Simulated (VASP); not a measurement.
Set up this calculation in VASP 6.6.1, as the native input.

- Task: single point
- Functional: r2SCAN
- Potentials or basis: VASP PAW PBE potentials, release 64 (Hf_pv, O)
- Cutoff: 520 eV
- k mesh: 8 × 8 × 6
- Occupations: gaussian, width 0.01 eV
- Spin: no spin polarisation
- Dipole correction: no
- Further INCAR settings: ALGO = Normal; EDIFF = 1e-07; NBANDS = 31

The system is HfO2.

```
CELL_PARAMETERS angstrom
3.57669 0.00000 0.00000
0.00000 3.57669 0.00000
0.00000 0.00000 5.25425
ATOMIC_POSITIONS crystal
Hf 0.50000 0.50000 0.50000
Hf 0.00000 0.00000 0.00000
O 0.00000 0.50000 0.69306
O 0.50000 0.00000 0.80694
O 0.50000 0.00000 0.30694
O 0.00000 0.50000 0.19306
```

This cell differs from its parent crystal: uniaxial z strain +1.0%.

These files were run (other wordings do the same):

POSCAR

```
HfO2
1.0
    3.5766926651      0.0000000000      0.0000000000
    0.0000000000      3.5766926651      0.0000000000
    0.0000000000      0.0000000000      5.2542466510
Hf O
2 4
Direct
    0.5000000000      0.5000000000      0.5000000000
    0.0000000000      0.0000000000      0.0000000000
    0.0000000000      0.5000000000      0.6930597911
    0.5000000000      0.0000000000      0.8069402089
    0.5000000000      0.0000000000      0.3069402089
    0.0000000000      0.5000000000      0.1930597911
```

INCAR.step1

```
SYSTEM = HfO2
  PREC = Accurate
  ENCUT = 520
  ISMEAR = 0
  SIGMA = 0.01
  LREAL = .False.
  LASPH = .True.
  NELM = 100
  NBANDS = 31
  GGA = PE
  ALGO = Normal
  EDIFF = 1E-4
  LWAVE = .True.
  LCHARG = .False.
```

INCAR.step2

```
SYSTEM = HfO2
  PREC = Accurate
  ENCUT = 520
  EDIFF = 1E-7
  ISMEAR = 0
  SIGMA = 0.01
  LREAL = .False.
  LASPH = .True.
  NELM = 100
  ALGO = Normal
  ISIF = 2
  LWAVE = .False.
  LCHARG = .True.
  METAGGA = R2SCAN
  LMIXTAU = .True.
  LELF = .True.
  LVHAR = .True.
  NBANDS = 31
  ISTART = 1
```

KPOINTS

```
Automatic mesh
0
Gamma
  8 8 6
  0 0 0
```

Potentials or basis: VASP PAW PBE potentials, release 64 (Hf_pv, O).

Command:

```sh
$ cat potpaw_PBE.64/Hf_pv/POTCAR potpaw_PBE.64/O/POTCAR > POTCAR
$ cp INCAR.step1 INCAR
$ mpirun -np 1 vasp_std > vasp.out
$ cp INCAR.step2 INCAR
$ mpirun -np 1 vasp_std > vasp.out
```

Results of the run:

* Pressure: -4.9 GPa
* Largest force: 0.066 eV/Å
* Band gap on the k mesh: 5.25 eV (least direct gap 5.32 eV)

Caveat: the cell differs from its parent crystal (uniaxial z strain +1.0%); the cell stands under tension; the PAW data sets were made with another functional, which shifts forces and pressure a little; spin-orbit coupling is left out, which moves the levels of the heavy elements.

It took 3 min on 1 thread of Intel(R) Xeon(R) 6975P-C (Granite Rapids), on a shared host, peak memory 0.25 GiB.
